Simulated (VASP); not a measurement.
# Sm3H (Cmmm) in VASP: relaxation of cell and atoms with PBE

Aim: the relaxation of cell and atoms of Sm3H with PBE.

All numbers are computed with VASP 6.6.1; they aren't measurements. Logs are shortened: lines on timing, memory, paths and dates and some standing lists are left out, and cuts for length are marked.

## (1) The cell of the first run

Symmetry: Cmmm, No. 65, orthorhombic system. The conventional cell has a = 3.616 Å, b = 6.108 Å, c = 9.297 Å, α = 90.00°, β = 90.00°, γ = 90.00°. Sm (site symmetry mm2) has 2 H at 2.45 Å and 1 Sm at 3.29 Å within 3.3 Å. Within 4.7 Å of Sm (site symmetry mmm) lie 14 Sm at 3.50 to 4.28 Å and 2 H at 4.65 Å. H (site symmetry mmm) has 4 Sm at 2.45 Å within 3.2 Å.

The cell was generated, and may not be a known phase.

## (2) Relaxation of cell and atoms, PBE

File INCAR:

```
SYSTEM = Sm3H
PREC     = Accurate       ! precision mode
ENCUT    = 500            ! plane-wave cutoff, eV
EDIFF    = 1E-7           ! SCF threshold, eV
ISMEAR   = 0              ! smearing method
SIGMA    = 0.1            ! smearing width, eV
LREAL    = .FALSE.        ! projectors in reciprocal space
LASPH    = .TRUE.         ! aspherical terms in the spheres
NELM     = 200            ! most SCF steps
ALGO     = Normal         ! electronic algorithm
ISIF     = 3              ! what is computed and relaxed
LWAVE    = .FALSE.        ! write WAVECAR
LCHARG   = .FALSE.        ! write CHGCAR
GGA      = PE             ! functional
IBRION   = 2              ! ionic algorithm
NSW      = 100            ! ionic steps
EDIFFG   = -0.01          ! ionic threshold
GGA_COMPAT= .FALSE.      
NELMIN   = 4            
LMAXMIX  = 6              ! l up to which the mixer works
```

File KPOINTS:

```
regular mesh
0
G
  14 14 6
  0 0 0
```

File POSCAR:

```
Sm3H
1.0
    1.8078429813     -3.0538475439      0.0000000000
    1.8078429813      3.0538475439      0.0000000000
    0.0000000000      0.0000000000      9.2972879681
Sm H
3 1
Direct
    0.5000000000      0.5000000000      0.8228688716
    0.0000000000      0.0000000000      0.5000000000
    0.5000000000      0.5000000000      0.1771311284
    0.0000000000      0.0000000000      0.0000000000
```

Potentials or basis: VASP PAW PBE potentials, release 64 (Sm_3, H), 4f in core.

Started as:

```console
> cat potpaw_PBE.64/Sm_3/POTCAR potpaw_PBE.64/H/POTCAR > POTCAR
> mpirun -np 1 vasp_std > vasp.out
```

OUTCAR:

```text
SYSTEM = Sm3H
   PREC = Accurate
   ENCUT = 500
   EDIFF = 1E-7
   ISMEAR = 0
   LREAL = .FALSE.
   LASPH = .TRUE.
   NELM = 200
   ISIF = 3
   GGA = PE
   IBRION = 2
   NSW = 100
   EDIFFG = -0.01
   NELMIN = 4

 ion  position               nearest neighbor table
   1  0.500  0.500  0.823-   3 3.29   2 3.50   2 3.50
   2  0.000  0.000  0.500-   1 3.50   3 3.50   1 3.50   3 3.50
   3  0.500  0.500  0.177-   1 3.29   2 3.50   2 3.50
   4  0.000  0.000  0.000-

  LATTYP: Found a base centered orthorhombic cell.
 ALAT       =     3.6156859626
 B/A-ratio  =     1.6892216722
 C/A-ratio  =     2.5713759614

  Lattice vectors:

 A1 = (   1.8078429813,  -3.0538475439,   0.0000000000)
 A2 = (   1.8078429813,   3.0538475439,   0.0000000000)
 A3 = (   0.0000000000,   0.0000000000,   9.2972879681)

Analysis of symmetry for initial positions (statically):
=====================================================================
 Subroutine PRICEL returns:
 Original cell was already a primitive cell.

 Routine SETGRP: Setting up the symmetry group for a
 base centered orthorhombic supercell.

 Subroutine GETGRP returns: Found  8 space group operations
 (whereof  8 operations were pure point group operations)
 out of a pool of  8 trial point group operations.

The static configuration has the point symmetry D_2h.

Analysis of symmetry for dynamics (positions and initial velocities):
=====================================================================
 Subroutine PRICEL returns:
 Original cell was already a primitive cell.

 Routine SETGRP: Setting up the symmetry group for a
 base centered orthorhombic supercell.

 Subroutine GETGRP returns: Found  8 space group operations
 (whereof  8 operations were pure point group operations)
 out of a pool of  8 trial point group operations.

The dynamic configuration has the point symmetry D_2h.

 Subroutine INISYM returns: Found  8 space group operations
 (whereof  8 operations are pure point group operations),
 and found     1 'primitive' translations

----------------------------------------------------------------------------------------

                                     Primitive cell

  volume of cell :     102.6584

  direct lattice vectors                    reciprocal lattice vectors
     1.807842981 -3.053847544  0.000000000     0.276572692 -0.163727885  0.000000000
     1.807842981  3.053847544  0.000000000     0.276572692  0.163727885  0.000000000
     0.000000000  0.000000000  9.297287968     0.000000000  0.000000000  0.107558247

  length of vectors
     3.548842215  3.548842215  9.297287968     0.321402045  0.321402045  0.107558247

  position of ions in fractional coordinates (direct lattice)
     0.500000000  0.500000000  0.822868872
     0.000000000  0.000000000  0.500000000
     0.500000000  0.500000000  0.177131128
     0.000000000  0.000000000  0.000000000

  ion indices of the primitive-cell ions
   primitive index   ion index
                 1           1
                 2           2
                 3           3
                 4           4

----------------------------------------------------------------------------------------

 KPOINTS: regular mesh

Automatic generation of k-mesh.
 Grid dimensions read from file:
 generate k-points for:   14   14    6

 Generating k-lattice:

  Cartesian coordinates                     Fractional coordinates (reciprocal lattice)
     0.019755192 -0.011694849  0.000000000     0.071428571  0.000000000  0.000000000
     0.019755192  0.011694849  0.000000000     0.000000000  0.071428571  0.000000000
     0.000000000  0.000000000  0.017926375     0.000000000  0.000000000  0.166666667

  Length of vectors
     0.022957289  0.022957289  0.017926375

  Shift w.r.t. Gamma in fractional coordinates (k-lattice)
     0.000000000  0.000000000  0.000000000

 Subroutine IBZKPT returns following result:
 ===========================================

 Found    228 irreducible k-points:

 Following reciprocal coordinates:
            Coordinates               Weight
  0.000000  0.000000  0.000000      1.000000
  0.071429  0.000000  0.000000      4.000000
  0.142857 -0.000000  0.000000      4.000000
  0.214286  0.000000  0.000000      4.000000
  0.285714  0.000000  0.000000      4.000000
  0.357143  0.000000  0.000000      4.000000
[... 16 lines left out ...]
  0.214286  0.142857  0.000000      4.000000
  0.285714  0.142857  0.000000      4.000000
 [... further k-points ...]
   k-points           NKPTS =    228   k-points in BZ     NKDIM =    228   number of bands    NBANDS=     21
   number of dos      NEDOS =    301   number of ions     NIONS =      4
   total plane-waves  NPLWV =  54880
   dimension x,y,z NGX =    28 NGY =   28 NGZ =   70
   dimension x,y,z NGXF=    56 NGYF=   56 NGZF=  140
   ions per type =               3   1
   NGX,Y,Z   is equivalent  to a cutoff of  13.12, 13.12, 12.52 a.u.
   NGXF,Y,Z  is equivalent  to a cutoff of  26.23, 26.23, 25.03 a.u.
 SYSTEM =  Sm3H
   PREC   = accura    normal or accurate (medium, high low for compatibility)
   ISTART =      0    job   : 0-new  1-cont  2-samecut
   ICHARG =      2    charge: 1-file 2-atom 10-const
   ISPIN  =      1    spin polarized calculation?
   LNONCOLLINEAR =      F non collinear calculations
   LSORBIT =      F    spin-orbit coupling
   LASPH  =      T    aspherical Exc in radial PAW
   ENCUT  =  500.0 eV  36.75 Ry    6.06 a.u.   6.47  6.47 16.95*2*pi/ulx,y,z
   NELM   =    200;   NELMIN=  4; NELMDL= -5     # of ELM steps
   EDIFF  = 0.1E-06   stopping-criterion for ELM
   LREAL  =      F    real-space projection
   EDIFFG = -.1E-01   stopping-criterion for IOM
   NSW    =    100    number of steps for IOM
   IBRION =      2    ionic relax: 0-MD 1-quasi-New 2-CG
   NFREE  =      1    steps in history (QN), initial steepest desc. (CG)
   ISIF   =      3    stress and relaxation
   ISYM   =      2    0-nonsym 1-usesym 2-fastsym
   POTIM  = 0.5000    time-step for ionic-motion
   TEBEG  =    0.0;   TEEND  =   0.0 temperature during run
   PSTRESS=    0.0 pullay stress
   NELECT =      34.0000    total number of electrons
   NUPDOWN=      -1.0000    fix difference up-down
   EMIN   =  10.00;   EMAX   =-10.00  energy-range for DOS
   EFERMI =   0.00;   METHOD = LEGACY
   ISMEAR =     0;   SIGMA  =   0.10  broadening in eV -4-tet -1-fermi 0-gaus
   EFERMI_NEDOS =   21; number of points for ismear=-14 and -15
   IALGO  =     38    algorithm
   IMIX   =      4    mixing-type and parameters
     AMIX     =   0.40;   BMIX     =  1.00
     AMIX_MAG =   1.60;   BMIX_MAG =  1.00
  volume/ion in A,a.u.               =      25.66       173.19
  Fermi-wavevector in a.u.,A,eV,Ry     =   1.132669  2.140434 17.455446  1.282939
  Thomas-Fermi vector in A             =   2.269371
   LORBIT       =      0    0 simple, 1 ext, 2 COOP (PROOUT), +10 PAW based schemes
   GGA     = PE    functional components
   LHFCALC =     F    Hartree Fock is set to
   AEXX    =    0.0000 exact exchange contribution
   IVDW    =     0    specifies the selected vdW correction
   LEPSILON=     F    determine dielectric tensor
   LRPA    =     F    only Hartree local field effects (RPA)
 conjugate gradient relaxation of ions
 non-spin polarized calculation
 Gauss-broadening in eV      SIGMA  =   0.10
  energy-cutoff  :      500.00
  volume of cell :      102.66
 maximum number of plane-waves:      2642
 NGX is ok and might be reduce to    28

--------------------------------------- Ionic step        1  -------------------------------------------

 number of electron      34.0000002 magnetization

 Free energy of the ion-electron system (eV)
  ---------------------------------------------------
  ext. energy  EPLUGINS =         0.00000000
  ---------------------------------------------------
  free energy    TOTEN  =       -17.23554165 eV

  energy without entropy =      -17.20740232  energy(sigma->0) =      -17.22147199

------------------------ aborting loop because EDIFF is reached ----------------------------------------

  FORCE on cell =-STRESS in cart. coord.  units (eV):
  Direction    XX          YY          ZZ          XY          YZ          ZX
  --------------------------------------------------------------------------------------
  -------------------------------------------------------------------------------------
  Total        0.0358065      0.3416114     -0.0698982      0.0000000      0.0000000      0.0000000
  in kB        0.5588284      5.3314906     -1.0908928      0.0000000      0.0000000      0.0000000
  external PRESSURE =       1.5998087 kB  Pullay stress =       0.0000000 kB
[... 175 lines left out ...]
  energy  without entropy=      -17.2098670133  energy(sigma->0) =      -17.22381428

--------------------------------------- Ionic step        6  -------------------------------------------

 number of electron      34.0000003 magnetization

 Free energy of the ion-electron system (eV)
  ---------------------------------------------------
  ext. energy  EPLUGINS =         0.00000000
  ---------------------------------------------------
  free energy    TOTEN  =       -17.23779625 eV

  energy without entropy =      -17.20986524  energy(sigma->0) =      -17.22383075

 E-fermi :   3.1174     XC(G=0):  -9.8148

 val. band max:        3.1173429632   @ k =  -0.2857   0.1429   0.3333
 cond. band min:       3.1180254501   @ k =   0.5000   0.5000   0.5000
 fundamental gap:      0.0006824869
 Fermi energy:         3.1174024311

 k-point     1 :       0.0000    0.0000    0.0000
  band No.  band energies     occupation
      1     -38.0941      2.00000
      2     -38.0373      2.00000
      3     -37.8989      2.00000
      4     -17.9166      2.00000
      5     -17.7317      2.00000
      6     -17.1783      2.00000
[... 550 lines left out ...]
      5     -17.7703      2.00000
      6     -17.7614      2.00000
[... 13 lines left out ...]
     20       3.8872      0.00000
     21       4.5218      0.00000

 [... further k-points ...]

------------------------ aborting loop because EDIFF is reached ----------------------------------------

  FORCE on cell =-STRESS in cart. coord.  units (eV):
  Direction    XX          YY          ZZ          XY          YZ          ZX
  --------------------------------------------------------------------------------------
  -------------------------------------------------------------------------------------
  Total        0.0053719     -0.0133579      0.0114450      0.0000000      0.0000000      0.0000000
  in kB        0.0834159     -0.2074238      0.1777198      0.0000000      0.0000000      0.0000000
  external PRESSURE =       0.0179040 kB  Pullay stress =       0.0000000 kB
[... 19 lines left out ...]
  FREE ENERGIE OF THE ION-ELECTRON SYSTEM (eV)
  ---------------------------------------------------
  free  energy   TOTEN  =       -17.2377962490 eV

  energy  without entropy=      -17.2098652431  energy(sigma->0) =      -17.22383075

 reached required accuracy - stopping structural energy minimisation
```

Wall time 24 min (1 thread of Intel Xeon Platinum 8488C (Sapphire Rapids), shared host); peak memory 0.51 GiB.

Results:

```
Free energy                           : -17.2378 eV
Relaxed volume                        : 25.79 Å³/atom
Relaxed cell                          : a = 3.573 Å, b = 3.573 Å, c = 9.266 Å, α = 90.00°, β = 90.00°, γ = 119.27°
Space group after relaxing (to 0.1 Å) : Cmmm (No. 65)
Energy gained by relaxing             : 0.6 meV/atom
Ionic steps                           : 6
Pressure after relaxing               : 0.0 GPa
Largest force after relaxing          : 0.008 eV/Å
Band gap on the k mesh                : zero (bands 17 and 18 overlap by 0.87 eV)
```

Forces on the atoms (eV/Å):
```
Sm   0.000  0.000 -0.008
Sm   0.000  0.000  0.000
Sm   0.000  0.000  0.008
H    0.000  0.000  0.000
```

The path:
| step | energy change (eV) | largest force (eV/Å) | pressure (GPa) | volume (Å³) |
| --- | --- | --- | --- | --- |
| 1 | 0.0000 | 0.0572 | 0.16 | 102.66 |
| 2 | -0.0014 | 0.0424 | 0.03 | 103.04 |
| 3 | -0.0020 | 0.0234 | -0.13 | 103.53 |
| 4 | -0.0022 | 0.0143 | -0.01 | 103.23 |
| 5 | -0.0022 | 0.0133 | 0.00 | 103.20 |
| 6 | -0.0023 | 0.0080 | 0.00 | 103.18 |

Final structure:
```cif
data_structure
_symmetry_space_group_name_H-M 'P 1'
_symmetry_Int_Tables_number 1
_cell_length_a 3.5728
_cell_length_b 3.5728
_cell_length_c 9.2661
_cell_angle_alpha 90.000
_cell_angle_beta 90.000
_cell_angle_gamma 119.267
_cell_volume 103.18
loop_
_atom_site_label
_atom_site_type_symbol
_atom_site_fract_x
_atom_site_fract_y
_atom_site_fract_z
_atom_site_occupancy
Sm1 Sm 0.50000 0.50000 0.82183 1
Sm2 Sm 0.00000 0.00000 0.50000 1
Sm3 Sm 0.50000 0.50000 0.17817 1
H1 H 0.00000 0.00000 0.00000 1
```

Caveat: spin-orbit coupling is left out, which moves the levels of the heavy elements; the 4f electrons are frozen in the core, so they carry no moment and show no levels. Spin polarisation is off, so any magnetic state and its effect on volume and gap are missing.
